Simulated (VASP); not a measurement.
# CaHBr in VASP: single point with PBE

Aim: the single point of CaHBr with PBE.

Everything below comes from runs of VASP 6.6.1. Logs are shortened: lines on timing, memory, paths and dates and some standing lists are left out, and cuts for length are marked.

## Step 1: The cell of the first run

The cell holds a slab with vacuum, 6 atoms: a = 3.727 Å, b = 3.882 Å, c = 19.306 Å, α = 90.00°, β = 90.00°, γ = 90.15°.

## Step 2: Single point, PBE

The input, INCAR:

```
SYSTEM = CaHBr
  ALGO = Normal
  EDIFF = 1E-6
  ENCUT = 400
  GGA = PE
  GGA_COMPAT = .False.
  ISIF = 2
  ISMEAR = 1
  LASPH = .True.
  LCHARG = .True.
  LELF = .True.
  LREAL = .False.
  LVHAR = .True.
  LWAVE = .False.
  NBANDS = 27
  NELM = 120
  NELMDL = -8
  PREC = Accurate
  SIGMA = 0.15
```

The input, KPOINTS:

```
k-points
0
Gamma
  4 4 1
  0 0 0
```

The input, POSCAR:

```
CaHBr
1.0
   -3.7273600000      0.0000000000      0.0000000000
    0.0103710000      3.8816680000      0.0000000000
    0.0000000000      0.0000000000    -19.3064330000
Ca H Br
2 2 2
Direct
    0.5157811292      0.0026949755      0.7278361052
    0.0648358355      0.4838973864      0.8616219267
    0.0103290486      0.9746487850      0.7952907199
    0.6026699916      0.5362086608      0.7716957348
    0.5197642539      0.0229957843      0.9421269584
    0.9012662263      0.4788044727      0.6447649858
```

Potentials or basis: VASP PAW PBE potentials, release 64 (Ca_sv, H, Br).

Command:

```console
$ cat potpaw_PBE.64/Ca_sv/POTCAR potpaw_PBE.64/H/POTCAR potpaw_PBE.64/Br/POTCAR > POTCAR
$ mpirun -np 1 vasp_std > vasp.out
```

OUTCAR:

```text
SYSTEM = CaHBr
   EDIFF = 1E-6
   ENCUT = 400
   GGA = PE
   ISIF = 2
   ISMEAR = 1
   LASPH = .True.
   LREAL = .False.
   NELM = 120
   NELMDL = -8
   PREC = Accurate

 ion  position               nearest neighbor table
   1  0.516  0.003  0.728-   4 2.03   6 2.84   6 2.96
   2  0.065  0.484  0.862-   5 2.92
   3  0.010  0.975  0.795-
   4  0.603  0.536  0.772-   1 2.03
   5  0.520  0.023  0.942-   2 2.92
   6  0.901  0.479  0.645-   1 2.84   1 2.96

  LATTYP: Found a simple monoclinic cell.
 ALAT       =     3.7273600000
 B/A-ratio  =     5.1796534276
 C/A-ratio  =     1.0414024550
 COS(beta)  =    -0.0026717800

  Lattice vectors:

 A1 = (  -3.7273600000,   0.0000000000,   0.0000000000)
 A2 = (   0.0000000000,   0.0000000000,  19.3064330000)
 A3 = (   0.0103710000,   3.8816680000,   0.0000000000)

Analysis of symmetry for initial positions (statically):
=====================================================================
 Subroutine PRICEL returns:
 Original cell was already a primitive cell.

 Routine SETGRP: Setting up the symmetry group for a
 simple monoclinic supercell.

 Subroutine GETGRP returns: Found  1 space group operations
 (whereof  1 operations were pure point group operations)
 out of a pool of  4 trial point group operations.

The static configuration has the point symmetry C_1 .

Analysis of symmetry for dynamics (positions and initial velocities):
=====================================================================
 Subroutine PRICEL returns:
 Original cell was already a primitive cell.

 Routine SETGRP: Setting up the symmetry group for a
 simple monoclinic supercell.

 Subroutine GETGRP returns: Found  1 space group operations
 (whereof  1 operations were pure point group operations)
 out of a pool of  4 trial point group operations.

The dynamic configuration has the point symmetry C_1 .

 Subroutine INISYM returns: Found  1 space group operations
 (whereof  1 operations are pure point group operations),
 and found     1 'primitive' translations

----------------------------------------------------------------------------------------

                                     Primitive cell

  volume of cell :     279.3327

  direct lattice vectors                    reciprocal lattice vectors
    -3.727360000  0.000000000  0.000000000    -0.268286401  0.000716805  0.000000000
     0.010371000  3.881668000  0.000000000     0.000000000  0.257621208  0.000000000
     0.000000000  0.000000000-19.306433000     0.000000000  0.000000000 -0.051796207

  length of vectors
     3.727360000  3.881681855 19.306433000     0.268287359  0.257621208  0.051796207

  position of ions in fractional coordinates (direct lattice)
     0.515781129  0.002694975  0.727836105
     0.064835835  0.483897386  0.861621927
     0.010329049  0.974648785  0.795290720
     0.602669992  0.536208661  0.771695735
     0.519764254  0.022995784  0.942126958
     0.901266226  0.478804473  0.644764986

  ion indices of the primitive-cell ions
   primitive index   ion index
                 1           1
                 2           2
                 3           3
                 4           4
                 5           5
                 6           6

----------------------------------------------------------------------------------------

 KPOINTS: k-points

Automatic generation of k-mesh.
 Grid dimensions read from file:
 generate k-points for:    4    4    1

 Generating k-lattice:

  Cartesian coordinates                     Fractional coordinates (reciprocal lattice)
    -0.067071600  0.000179201  0.000000000     0.250000000  0.000000000  0.000000000
     0.000000000  0.064405302  0.000000000     0.000000000  0.250000000  0.000000000
     0.000000000  0.000000000 -0.051796207     0.000000000  0.000000000  1.000000000

  Length of vectors
     0.067071840  0.064405302  0.051796207

  Shift w.r.t. Gamma in fractional coordinates (k-lattice)
     0.000000000  0.000000000  0.000000000

 Subroutine IBZKPT returns following result:
 ===========================================

 Found     10 irreducible k-points:

 Following reciprocal coordinates:
            Coordinates               Weight
  0.000000  0.000000  0.000000      1.000000
  0.250000  0.000000  0.000000      2.000000
  0.500000  0.000000  0.000000      1.000000
  0.000000  0.250000  0.000000      2.000000
  0.250000  0.250000  0.000000      2.000000
  0.500000  0.250000  0.000000      2.000000
 -0.250000  0.250000  0.000000      2.000000
  0.000000  0.500000  0.000000      1.000000
  0.250000  0.500000  0.000000      2.000000
  0.500000  0.500000  0.000000      1.000000
   k-points           NKPTS =     10   k-points in BZ     NKDIM =     10   number of bands    NBANDS=     27
   number of dos      NEDOS =    301   number of ions     NIONS =      6
   total plane-waves  NPLWV =  84672
   dimension x,y,z NGX =    24 NGY =   28 NGZ =  126
   dimension x,y,z NGXF=    48 NGYF=   56 NGZF=  252
   ions per type =               2   2   2
   NGX,Y,Z   is equivalent  to a cutoff of  10.70, 11.99, 10.85 a.u.
   NGXF,Y,Z  is equivalent  to a cutoff of  21.41, 23.98, 21.70 a.u.
 SYSTEM =  CaHBr
   PREC   = accura    normal or accurate (medium, high low for compatibility)
   ISTART =      0    job   : 0-new  1-cont  2-samecut
   ICHARG =      2    charge: 1-file 2-atom 10-const
   ISPIN  =      1    spin polarized calculation?
   LNONCOLLINEAR =      F non collinear calculations
   LSORBIT =      F    spin-orbit coupling
   LASPH  =      T    aspherical Exc in radial PAW
   ENCUT  =  400.0 eV  29.40 Ry    5.42 a.u.   6.08  6.33 31.48*2*pi/ulx,y,z
   NELM   =    120;   NELMIN=  2; NELMDL= -8     # of ELM steps
   EDIFF  = 0.1E-05   stopping-criterion for ELM
   LREAL  =      F    real-space projection
   EDIFFG = 0.1E-04   stopping-criterion for IOM
   NSW    =      0    number of steps for IOM
   IBRION =     -1    ionic relax: 0-MD 1-quasi-New 2-CG
   NFREE  =      0    steps in history (QN), initial steepest desc. (CG)
   ISIF   =      2    stress and relaxation
   ISYM   =      2    0-nonsym 1-usesym 2-fastsym
   POTIM  = 0.5000    time-step for ionic-motion
   TEBEG  =    0.0;   TEEND  =   0.0 temperature during run
   PSTRESS=    0.0 pullay stress
   NELECT =      36.0000    total number of electrons
   NUPDOWN=      -1.0000    fix difference up-down
   EMIN   =  10.00;   EMAX   =-10.00  energy-range for DOS
   EFERMI =   0.00;   METHOD = LEGACY
   ISMEAR =     1;   SIGMA  =   0.15  broadening in eV -4-tet -1-fermi 0-gaus
   EFERMI_NEDOS =   21; number of points for ismear=-14 and -15
   IALGO  =     38    algorithm
   IMIX   =      4    mixing-type and parameters
     AMIX     =   0.40;   BMIX     =  1.00
     AMIX_MAG =   1.60;   BMIX_MAG =  1.00
  volume/ion in A,a.u.               =      46.56       314.17
  Fermi-wavevector in a.u.,A,eV,Ry     =   0.826929  1.562670  9.303829  0.683812
  Thomas-Fermi vector in A             =   1.939046
   LORBIT       =      0    0 simple, 1 ext, 2 COOP (PROOUT), +10 PAW based schemes
   GGA     = PE    functional components
   LHFCALC =     F    Hartree Fock is set to
   AEXX    =    0.0000 exact exchange contribution
   IVDW    =     0    specifies the selected vdW correction
   LEPSILON=     F    determine dielectric tensor
   LRPA    =     F    only Hartree local field effects (RPA)
 non-spin polarized calculation
 Methfessel and Paxton  Order N= 1 SIGMA  =   0.15
  energy-cutoff  :      400.00
  volume of cell :      279.33
 maximum number of plane-waves:      5120
   NGX = 13   NGY = 13   NGZ = 63

 number of electron      36.0000009 magnetization

 Free energy of the ion-electron system (eV)
  ---------------------------------------------------
  ext. energy  EPLUGINS =         0.00000000
  ---------------------------------------------------
  free energy    TOTEN  =       -21.15709639 eV

  energy without entropy =      -21.15955937  energy(sigma->0) =      -21.15791738

 E-fermi :  -3.0619     XC(G=0):  -4.3278

 val. band max:       -3.1491754392   @ k =   0.0000   0.0000   0.0000
 cond. band min:       0.0262431158   @ k =   0.0000   0.0000   0.0000
 fundamental gap:      3.1754185550
 Fermi energy:        -3.0618908724

 k-point     1 :       0.0000    0.0000    0.0000
  band No.  band energies     occupation
      1     -43.2491      2.00000
      2     -42.1352      2.00000
      3     -24.2877      2.00000
      4     -24.2161      2.00000
      5     -24.1831      2.00000
      6     -23.2286      2.00000
[... 19 lines left out ...]
     26       2.5031      0.00000
     27       3.0915      0.00000

 k-point     2 :       0.2500    0.0000    0.0000
  band No.  band energies     occupation
      1     -43.2445      2.00000
      2     -42.1303      2.00000
      3     -24.3104      2.00000
      4     -24.2536      2.00000
      5     -24.1755      2.00000
      6     -23.2198      2.00000
[... 19 lines left out ...]
     26       2.9749      0.00000
     27       3.1113      0.00000

 k-point     3 :       0.5000    0.0000    0.0000
  band No.  band energies     occupation
      1     -43.2399      2.00000
      2     -42.1254      2.00000
      3     -24.3716      2.00000
      4     -24.2512      2.00000
      5     -24.1678      2.00000
      6     -23.2825      2.00000
[... 19 lines left out ...]
     26       3.1058      0.00000
     27       3.2674      0.00000

 k-point     4 :       0.0000    0.2500    0.0000
  band No.  band energies     occupation
      1     -43.2461      2.00000
      2     -42.1317      2.00000
      3     -24.2820      2.00000
      4     -24.2374      2.00000
      5     -24.2092      2.00000
      6     -23.2176      2.00000
[... 19 lines left out ...]
     26       2.9493      0.00000
     27       3.0524      0.00000
[... 96 lines left out ...]
      4     -24.2644      2.00000
      5     -24.2029      2.00000
      6     -23.2321      2.00000
[... 19 lines left out ...]
     26       3.0353      0.00000
     27       3.3769      0.00000

 k-point     9 :       0.2500    0.5000    0.0000
  band No.  band energies     occupation
      1     -43.2388      2.00000
      2     -42.1235      2.00000
      3     -24.3014      2.00000
      4     -24.2782      2.00000
      5     -24.2294      2.00000
      6     -23.2201      2.00000
[... 19 lines left out ...]
     26       3.1801      0.00000
     27       3.6105      0.00000

 k-point    10 :       0.5000    0.5000    0.0000
  band No.  band energies     occupation
      1     -43.2343      2.00000
      2     -42.1187      2.00000
      3     -24.3511      2.00000
      4     -24.2718      2.00000
      5     -24.2247      2.00000
      6     -23.2619      2.00000
[... 19 lines left out ...]
     26       3.6004      0.00000
     27       3.7095      0.00000

------------------------ aborting loop because EDIFF is reached ----------------------------------------

  FORCE on cell =-STRESS in cart. coord.  units (eV):
  Direction    XX          YY          ZZ          XY          YZ          ZX
  --------------------------------------------------------------------------------------
  -------------------------------------------------------------------------------------
  Total        1.3711283      0.1138930     -0.8593854      0.0905161      0.4671512     -1.0847302
  in kB        7.8644236      0.6532596     -4.9292040      0.5191762      2.6794539     -6.2217214
  external PRESSURE =       1.1961597 kB  Pullay stress =       0.0000000 kB

 VOLUME and BASIS-vectors are now :
 -----------------------------------------------------------------------------
  energy-cutoff  :      400.00
  volume of cell :      279.33
      direct lattice vectors                 reciprocal lattice vectors
    -3.727360000  0.000000000  0.000000000    -0.268286401  0.000716805  0.000000000
     0.010371000  3.881668000  0.000000000     0.000000000  0.257621208  0.000000000
     0.000000000  0.000000000-19.306433000     0.000000000  0.000000000 -0.051796207

 POSITION                                       TOTAL-FORCE (eV/Angst)
 -----------------------------------------------------------------------------------
     -1.92247      0.01046    -14.05192         0.236378      0.326498      1.219376
     -0.23665      1.87833    -16.63485         0.341704      0.254581      0.158684
     -0.02839      3.78326    -15.35423        -0.314356      0.264919     -0.246676
     -2.24081      2.08138    -14.89869         0.483579     -0.841000     -1.504658
     -1.93711      0.08926    -18.18911        -0.173166     -0.134029      0.433536
     -3.35438      1.85856    -12.44811        -0.574139      0.129031     -0.060262
 -----------------------------------------------------------------------------------
    total drift:                               -0.000169     -0.000260     -0.000361

  FREE ENERGIE OF THE ION-ELECTRON SYSTEM (eV)
  ---------------------------------------------------
  free  energy   TOTEN  =       -21.1570963854 eV

  energy  without entropy=      -21.1595593744  energy(sigma->0) =      -21.15791738
```

It took 2.5 min on 1 thread of Intel Xeon 8481C, shared host; peak memory 0.29 GiB.

Results:

- Free energy: -21.1571 eV
- Largest force: 1.790 eV/Å
- Band gap on the k mesh: 3.18 eV

Forces on the atoms (eV/Å):
```
Ca   0.236  0.326  1.219
Ca   0.342  0.255  0.159
H   -0.314  0.265 -0.247
H    0.484 -0.841 -1.505
Br  -0.173 -0.134  0.434
Br  -0.574  0.129 -0.060
```

Caveat: the k points lie up to 0.42 Å⁻¹ apart; there is no dipole correction, which matters where the two faces differ.
